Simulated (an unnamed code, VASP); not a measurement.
## Two plane-wave programs on HfNb2CN2

```
CELL_PARAMETERS angstrom
-1.86647 1.86647 5.38923
1.86647 -1.86647 5.38923
1.86647 1.86647 -5.38923
ATOMIC_POSITIONS crystal
Hf 0.00000 0.00000 0.00000
Nb 0.35511 0.35511 0.00000
Nb 0.64489 0.64489 0.00000
C 0.50000 0.50000 0.00000
N 0.75000 0.25000 0.50000
N 0.25000 0.75000 0.50000
```

Change from the starting cell: species swapped into the TbNi2B2C type (I4/mmm, No. 139).

Alike in both runs: task relaxation of cell and atoms; functional PBE; k mesh 6 × 6 × 6; occupations gaussian, width 0.1 eV; no spin polarisation.

```csv
,VASP,unnamed code
version,VASP 6.6.1,unnamed code
potentials or method,"VASP PAW PBE potentials, release 64 (Hf_pv, Nb_sv, C, N), cutoff 600 eV","scalar-relativistic, plane waves, PAW"
valence electrons in the cell,50,66
```

VASP gave:

```
gap on the k mesh at the Fermi level, each at its own relaxed structure (eV) : none
relaxed volume (Å³/atom)                                                     : 15.84
relaxed cell length with the largest relative difference (Å)                 : 7.993
```

Which values does the unnamed code return?

gap on the k mesh at the Fermi level, each at its own relaxed structure (eV): none; relaxed volume (Å³/atom): 13.36; relaxed cell length with the largest relative difference (Å): 7.133.

A gap of «none» marks a metal or a gap that the smearing closes. One of these differences is far larger than is usual between the two programs; its cause wasn't traced. VASP's potentials hold 50 valence electrons a cell and the unnamed code's 66, so a difference there can come from the potentials and not from the codes.

The k mesh is coarse, so the values compare programs but aren't converged. Spin-orbit coupling is off throughout. Noted on VASP's run: the volume moved by over 15 %.

How long it took:

|  | VASP | unnamed code |
| --- | --- | --- |
| wall time | not given | 147 s |
| run on | 1 core | 1 thread |
| processor | Intel Xeon 6975P-C (Granite Rapids) | Arm Neoverse N1 |
| launch command | `mpirun -np 1 vasp_std > vasp.out` | `dft run input.yaml --threads 1 --pin off --max-ram 2560MiB --backend cpu --events-out ev --progress --plain --runs-dir out` |

Each run was timed once on a host shared with other jobs, which can slow it. The unnamed code's time covers its whole relaxation, of 13 steps. The unnamed code was a development build. These times show the scale of the cost.
